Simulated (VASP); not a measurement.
# SiNi (Pnma) in VASP: relaxation of cell and atoms with PBE

Aim: the relaxation of cell and atoms of SiNi with PBE.

Everything below comes from runs of VASP 6.6.1. Logs are shortened: lines on timing, memory, paths and dates and some standing lists are left out, and cuts for length are marked.

## (1) The cell of the first run

The structure is orthorhombic, space group Pnma (No. 62). The conventional cell has a = 5.173 Å, b = 3.338 Å, c = 5.605 Å, α = 90.00°, β = 90.00°, γ = 90.00°. Within 3.0 Å of Si (site symmetry m) lie 6 Ni at 2.28 to 2.40 Å and 2 Si at 2.66 Å. Ni (site symmetry m) has 6 Si at 2.28 to 2.40 Å and 4 Ni at 2.68 to 2.69 Å within 3.0 Å.

## (2) Relaxation of cell and atoms, PBE, collinear spin, ferromagnetic start

INCAR reads:

```
PREC = Accurate
ENCUT = 600
EDIFF = 1E-6
ISMEAR = 0
SIGMA = 0.05
LREAL = F
LASPH = T
NELM = 150
ALGO = Normal
ISIF = 3
LWAVE = F
LCHARG = F
ISPIN = 2
MAGMOM = 0 0 0 0 0.8 0.8 0.8 0.8
LORBIT = 11
LMAXMIX = 4
GGA = PE
IBRION = 2
NSW = 80
EDIFFG = -0.03
KPAR = 4
```

KPOINTS reads:

```
regular mesh
0
Gamma
  4 6 4
```

POSCAR reads:

```
SiNi
1.0
    5.1731000000      0.0000000000      0.0000000000
    0.0000000000      3.3381000000      0.0000000000
    0.0000000000      0.0000000000      5.6049000000
Si Ni
4 4
Direct
    0.3212800000      0.7500000000      0.0825000000
    0.1787200000      0.2500000000      0.5825000000
    0.8212800000      0.7500000000      0.4175000000
    0.6787200000      0.2500000000      0.9175000000
    0.0077900000      0.2500000000      0.1875200000
    0.4922100000      0.7500000000      0.6875200000
    0.5077900000      0.2500000000      0.3124800000
    0.9922100000      0.7500000000      0.8124800000
```

Potentials or basis: VASP PAW PBE potentials, release 64 (Si, Ni).

Launch:

```bash
$ cat potpaw_PBE.64/Si/POTCAR potpaw_PBE.64/Ni/POTCAR > POTCAR
$ mpirun -np 4 vasp_std > vasp.out
```

OUTCAR:

```text
PREC = Accurate
   ENCUT = 600
   EDIFF = 1E-6
   ISMEAR = 0
   LREAL = F
   LASPH = T
   NELM = 150
   ISIF = 3
   ISPIN = 2
   LORBIT = 11
   GGA = PE
   IBRION = 2
   NSW = 80
   EDIFFG = -0.03

 ion  position               nearest neighbor table
   1  0.321  0.750  0.083-   8 2.28   7 2.32   7 2.32   6 2.38   5 2.40   5 2.40   4 2.66   4 2.66

   2  0.179  0.250  0.583-   7 2.28   8 2.32   8 2.32   5 2.38   6 2.40   6 2.40   3 2.66   3 2.66

   3  0.821  0.750  0.417-   6 2.28   5 2.32   5 2.32   8 2.38   7 2.40   7 2.40   2 2.66   2 2.66

   4  0.679  0.250  0.917-   5 2.28   6 2.32   6 2.32   7 2.38   8 2.40   8 2.40   1 2.66   1 2.66

   5  0.008  0.250  0.188-   4 2.28   3 2.32   3 2.32   2 2.38   1 2.40   1 2.40   7 2.68   7 2.68
                             8 2.69   8 2.69
   6  0.492  0.750  0.688-   3 2.28   4 2.32   4 2.32   1 2.38   2 2.40   2 2.40   8 2.68   8 2.68
                             7 2.69   7 2.69
   7  0.508  0.250  0.312-   2 2.28   1 2.32   1 2.32   4 2.38   3 2.40   3 2.40   5 2.68   5 2.68
                             6 2.69   6 2.69
   8  0.992  0.750  0.812-   1 2.28   2 2.32   2 2.32   3 2.38   4 2.40   4 2.40   6 2.68   6 2.68
                             5 2.69   5 2.69

  LATTYP: Found a simple orthorhombic cell.
 ALAT       =     3.3381000000
 B/A-ratio  =     1.5497139091
 C/A-ratio  =     1.6790689314

  Lattice vectors:

 A1 = (   0.0000000000,  -3.3381000000,   0.0000000000)
 A2 = (   5.1731000000,   0.0000000000,   0.0000000000)
 A3 = (   0.0000000000,   0.0000000000,   5.6049000000)

Analysis of symmetry for initial positions (statically):
=====================================================================
 Subroutine PRICEL returns:
 Original cell was already a primitive cell.

 Routine SETGRP: Setting up the symmetry group for a
 simple orthorhombic supercell.

 Subroutine GETGRP returns: Found  8 space group operations
 (whereof  2 operations were pure point group operations)
 out of a pool of  8 trial point group operations.

The static configuration has the point symmetry S_2 .
 The point group associated with its full space group is D_2h.

Analysis of symmetry for dynamics (positions and initial velocities):
=====================================================================
 Subroutine PRICEL returns:
 Original cell was already a primitive cell.

 Routine SETGRP: Setting up the symmetry group for a
 simple orthorhombic supercell.

 Subroutine GETGRP returns: Found  8 space group operations
 (whereof  2 operations were pure point group operations)
 out of a pool of  8 trial point group operations.

The dynamic configuration has the point symmetry S_2 .
 The point group associated with its full space group is D_2h.

Analysis of structural, dynamic, and magnetic symmetry:
=====================================================================
 Subroutine PRICEL returns:
 Original cell was already a primitive cell.

 Routine SETGRP: Setting up the symmetry group for a
 simple orthorhombic supercell.

 Subroutine GETGRP returns: Found  8 space group operations
 (whereof  2 operations were pure point group operations)
 out of a pool of  8 trial point group operations.

The overall configuration has the point symmetry S_2 .
 The point group associated with its full space group is D_2h.

 Subroutine INISYM returns: Found  8 space group operations
 (whereof  2 operations are pure point group operations),
 and found     1 'primitive' translations

----------------------------------------------------------------------------------------

                                     Primitive cell

  volume of cell :      96.7872

  direct lattice vectors                    reciprocal lattice vectors
     5.173100000  0.000000000  0.000000000     0.193307688  0.000000000  0.000000000
     0.000000000  3.338100000  0.000000000     0.000000000  0.299571613  0.000000000
     0.000000000  0.000000000  5.604900000     0.000000000  0.000000000  0.178415315

  length of vectors
     5.173100000  3.338100000  5.604900000     0.193307688  0.299571613  0.178415315

  position of ions in fractional coordinates (direct lattice)
     0.321280000  0.750000000  0.082500000
     0.178720000  0.250000000  0.582500000
     0.821280000  0.750000000  0.417500000
     0.678720000  0.250000000  0.917500000
     0.007790000  0.250000000  0.187520000
     0.492210000  0.750000000  0.687520000
     0.507790000  0.250000000  0.312480000
     0.992210000  0.750000000  0.812480000

  ion indices of the primitive-cell ions
   primitive index   ion index
                 1           1
                 2           2
                 3           3
                 4           4
                 5           5
                 6           6
                 7           7
                 8           8

----------------------------------------------------------------------------------------

 KPOINTS: regular mesh

Automatic generation of k-mesh.
 Grid dimensions read from file:
 generate k-points for:    4    6    4

 Generating k-lattice:

  Cartesian coordinates                     Fractional coordinates (reciprocal lattice)
     0.048326922  0.000000000  0.000000000     0.250000000  0.000000000  0.000000000
     0.000000000  0.049928602  0.000000000     0.000000000  0.166666667  0.000000000
     0.000000000  0.000000000  0.044603829     0.000000000  0.000000000  0.250000000

  Length of vectors
     0.048326922  0.049928602  0.044603829

  Shift w.r.t. Gamma in fractional coordinates (k-lattice)
     0.000000000  0.000000000  0.000000000

 Subroutine IBZKPT returns following result:
 ===========================================

 Found     36 irreducible k-points:

 Following reciprocal coordinates:
            Coordinates               Weight
  0.000000  0.000000  0.000000      1.000000
  0.250000  0.000000  0.000000      2.000000
  0.500000  0.000000  0.000000      1.000000
  0.000000  0.166667  0.000000      2.000000
  0.250000  0.166667  0.000000      4.000000
  0.500000  0.166667  0.000000      2.000000
[... 16 lines left out ...]
  0.250000  0.500000  0.250000      4.000000
  0.500000  0.500000  0.250000      2.000000
 [... further k-points ...]
   k-points           NKPTS =     36   k-points in BZ     NKDIM =     36   number of bands    NBANDS=     35
   number of dos      NEDOS =    301   number of ions     NIONS =      8
   total plane-waves  NPLWV =  56448
   dimension x,y,z NGX =    42 NGY =   28 NGZ =   48
   dimension x,y,z NGXF=    84 NGYF=   56 NGZF=   96
   ions per type =               4   4
   NGX,Y,Z   is equivalent  to a cutoff of  13.50, 13.94, 14.24 a.u.
   NGXF,Y,Z  is equivalent  to a cutoff of  26.99, 27.89, 28.47 a.u.
 SYSTEM =  unknown system
   PREC   = accura    normal or accurate (medium, high low for compatibility)
   ISTART =      0    job   : 0-new  1-cont  2-samecut
   ICHARG =      2    charge: 1-file 2-atom 10-const
   ISPIN  =      2    spin polarized calculation?
   LNONCOLLINEAR =      F non collinear calculations
   LSORBIT =      F    spin-orbit coupling
   LASPH  =      T    aspherical Exc in radial PAW
   ENCUT  =  600.0 eV  44.10 Ry    6.64 a.u.  10.33  6.67 11.19*2*pi/ulx,y,z
   NELM   =    150;   NELMIN=  2; NELMDL= -5     # of ELM steps
   EDIFF  = 0.1E-05   stopping-criterion for ELM
   LREAL  =      F    real-space projection
   EDIFFG = -.3E-01   stopping-criterion for IOM
   NSW    =     80    number of steps for IOM
   IBRION =      2    ionic relax: 0-MD 1-quasi-New 2-CG
   NFREE  =      1    steps in history (QN), initial steepest desc. (CG)
   ISIF   =      3    stress and relaxation
   ISYM   =      2    0-nonsym 1-usesym 2-fastsym
   POTIM  = 0.5000    time-step for ionic-motion
   TEBEG  =    0.0;   TEEND  =   0.0 temperature during run
   PSTRESS=    0.0 pullay stress
   NELECT =      56.0000    total number of electrons
   NUPDOWN=      -1.0000    fix difference up-down
   EMIN   =  10.00;   EMAX   =-10.00  energy-range for DOS
   EFERMI =   0.00;   METHOD = LEGACY
   ISMEAR =     0;   SIGMA  =   0.05  broadening in eV -4-tet -1-fermi 0-gaus
   EFERMI_NEDOS =   21; number of points for ismear=-14 and -15
   IALGO  =     38    algorithm
   IMIX   =      4    mixing-type and parameters
     AMIX     =   0.40;   BMIX     =  1.00
     AMIX_MAG =   1.60;   BMIX_MAG =  1.00
  volume/ion in A,a.u.               =      12.10        81.64
  Fermi-wavevector in a.u.,A,eV,Ry     =   1.364158  2.577886 25.319466  1.860928
  Thomas-Fermi vector in A             =   2.490499
   LORBIT       =     11    0 simple, 1 ext, 2 COOP (PROOUT), +10 PAW based schemes
   GGA     = PE    functional components
   LHFCALC =     F    Hartree Fock is set to
   AEXX    =    0.0000 exact exchange contribution
   IVDW    =     0    specifies the selected vdW correction
   LEPSILON=     F    determine dielectric tensor
   LRPA    =     F    only Hartree local field effects (RPA)
 conjugate gradient relaxation of ions
 spin polarized calculation
 Gauss-broadening in eV      SIGMA  =   0.05
  energy-cutoff  :      600.00
  volume of cell :       96.79
 maximum number of plane-waves:      3260
 NGX is ok and might be reduce to    42

--------------------------------------- Ionic step        1  -------------------------------------------

 number of electron      56.0000001 magnetization      -0.0030311

 number of electron      56.0000001 magnetization       0.0000806

 Free energy of the ion-electron system (eV)
  ---------------------------------------------------
  ext. energy  EPLUGINS =         0.00000000
  ---------------------------------------------------
  free energy    TOTEN  =       -47.63300720 eV

  energy without entropy =      -47.63291586  energy(sigma->0) =      -47.63296153

------------------------ aborting loop because EDIFF is reached ----------------------------------------

  FORCE on cell =-STRESS in cart. coord.  units (eV):
  Direction    XX          YY          ZZ          XY          YZ          ZX
  --------------------------------------------------------------------------------------
  -------------------------------------------------------------------------------------
  Total        1.8820512      0.3011076      0.9347425      0.0000000      0.0000000      0.0000000
  in kB       31.1547264      4.9844157     15.4733551      0.0000000      0.0000000      0.0000000
  external PRESSURE =      17.2041657 kB  Pullay stress =       0.0000000 kB
[... 337 lines left out ...]
--------------------------------------- Ionic step        9  -------------------------------------------

 number of electron      55.9999999 magnetization       0.0000003

 number of electron      55.9999999 magnetization      -0.0000004

 Free energy of the ion-electron system (eV)
  ---------------------------------------------------
  ext. energy  EPLUGINS =         0.00000000
  ---------------------------------------------------
  free energy    TOTEN  =       -47.64471666 eV

  energy without entropy =      -47.64295949  energy(sigma->0) =      -47.64383807

 E-fermi :  10.2916     XC(G=0): -12.1733

 val. band max:       10.2641904636   @ k =   0.2500   0.0000   0.0000
 cond. band min:      10.3158186955   @ k =   0.0000   0.3333   0.0000
 fundamental gap:      0.0516282318
 Fermi energy:        10.2915824372

 spin component 1

 k-point     1 :       0.0000    0.0000    0.0000
  band No.  band energies     occupation
      1      -2.6199      1.00000
      2       0.6040      1.00000
      3       2.0295      1.00000
      4       2.4060      1.00000
      5       3.8084      1.00000
      6       4.2790      1.00000
[... 901 lines left out ...]
     34      14.3886      0.00000
     35      14.3886      0.00000

 [... further k-points ...]

 spin component 2

 k-point     1 :       0.0000    0.0000    0.0000
  band No.  band energies     occupation
      1      -2.6199      1.00000
      2       0.6040      1.00000
      3       2.0295      1.00000
      4       2.4060      1.00000
      5       3.8084      1.00000
      6       4.2790      1.00000
[... 901 lines left out ...]
     34      14.3886      0.00000
     35      14.3886      0.00000

 [... further k-points ...]
[... 5 lines left out ...]
  --------------------------------------------------------------------------------------
  -------------------------------------------------------------------------------------
  Total        0.1386695     -0.0136147      0.1439220      0.0000000      0.0000000      0.0000000
  in kB        2.2749554     -0.2233572      2.3611262      0.0000000      0.0000000      0.0000000
  external PRESSURE =       1.4709081 kB  Pullay stress =       0.0000000 kB
[... 23 lines left out ...]
  FREE ENERGIE OF THE ION-ELECTRON SYSTEM (eV)
  ---------------------------------------------------
  free  energy   TOTEN  =       -47.6447166572 eV

  energy  without entropy=      -47.6429594874  energy(sigma->0) =      -47.64383807

 reached required accuracy - stopping structural energy minimisation

 total charge

# of ion       s       p       d       tot
------------------------------------------
    1        0.762   0.848   0.000   1.610
    2        0.762   0.848   0.000   1.610
    3        0.762   0.848   0.000   1.610
    4        0.762   0.848   0.000   1.610
    5        0.494   0.628   8.443   9.564
    6        0.494   0.628   8.443   9.564
    7        0.494   0.628   8.443   9.564
    8        0.494   0.628   8.443   9.564
--------------------------------------------------
tot          5.023   5.903  33.772  44.697

 magnetization (x)

# of ion       s       p       d       tot
------------------------------------------
    1        0.000   0.000   0.000   0.000
    2        0.000   0.000   0.000   0.000
    3        0.000   0.000   0.000   0.000
    4        0.000   0.000   0.000   0.000
    5        0.000   0.000   0.000   0.000
    6        0.000   0.000   0.000   0.000
    7        0.000   0.000   0.000   0.000
    8        0.000   0.000   0.000   0.000
--------------------------------------------------
tot          0.000   0.000   0.000   0.000
```

It took 11 min on 4 MPI ranks of Oxide Virtual Turin-like, shared host; peak memory 0.39 GiB.

Results:

```yaml
Free_energy: -47.6447 eV
Relaxed_volume: 12.21 Å³/atom
Relaxed_cell: a = 5.232 Å, b = 3.311 Å, c = 5.637 Å, α = 90.00°, β = 90.00°, γ = 90.00°
Space_group_after_relaxing_to_0.1_Å: Pnma (No. 62)
Energy_gained_by_relaxing: 1.5 meV/atom
Ionic_steps: 9
Pressure_after_relaxing: 0.1 GPa
Largest_force_after_relaxing: 0.015 eV/Å
Band_gap_on_the_k_mesh: zero (filled and empty bands overlap)
Net_moment: 0.00 μB per cell
Valence_electrons_inside_the_program's_atomic_spheres: Si 1.61; Ni 9.56
```

Forces on the atoms (eV/Å):
```
Si   0.012  0.000 -0.002
Si  -0.012  0.000 -0.002
Si   0.012  0.000  0.002
Si  -0.012  0.000  0.002
Ni   0.000  0.000  0.015
Ni   0.000  0.000  0.015
Ni   0.000  0.000 -0.015
Ni   0.000  0.000 -0.015
```

Stress tensor (GPa, compression positive):
```
 0.23  0.00  0.00
 0.00 -0.02  0.00
 0.00  0.00  0.24
```

The path:
```tsv
step	energy change (eV)	largest force (eV/Å)	pressure (GPa)	volume (Å³)
1	0.0000	0.0297	1.72	96.79
2	-0.0047	0.0614	-1.58	98.62
3	-0.0082	0.0323	-0.25	97.88
4	-0.0082	0.0337	-0.34	97.92
5	-0.0100	0.0437	-0.15	97.77
6	-0.0103	0.0501	0.09	97.68
7	-0.0109	0.0318	-0.04	97.74
8	-0.0112	0.0302	-0.13	97.81
9	-0.0117	0.0147	0.15	97.66
```

Final structure:
```xyz
8
Lattice="5.2318 0.0000 0.0000 0.0000 3.3113 0.0000 0.0000 0.0000 5.6374" Properties=species:S:1:pos:R:3 pbc="T T T"
Si    1.6773    2.4834    0.4543
Si    0.9386    0.8278    3.2730
Si    4.2931    2.4834    2.3644
Si    3.5545    0.8278    5.1831
Ni    0.0399    0.8278    1.0577
Ni    2.5760    2.4834    3.8764
Ni    2.6558    0.8278    1.7610
Ni    5.1919    2.4834    4.5797
```

Caveat: the moments typed at the start vanished in this run. Zero-point motion and thermal expansion aren't in these numbers.

The gap in the log of VASP goes by the Fermi energy; the results here count the filled bands.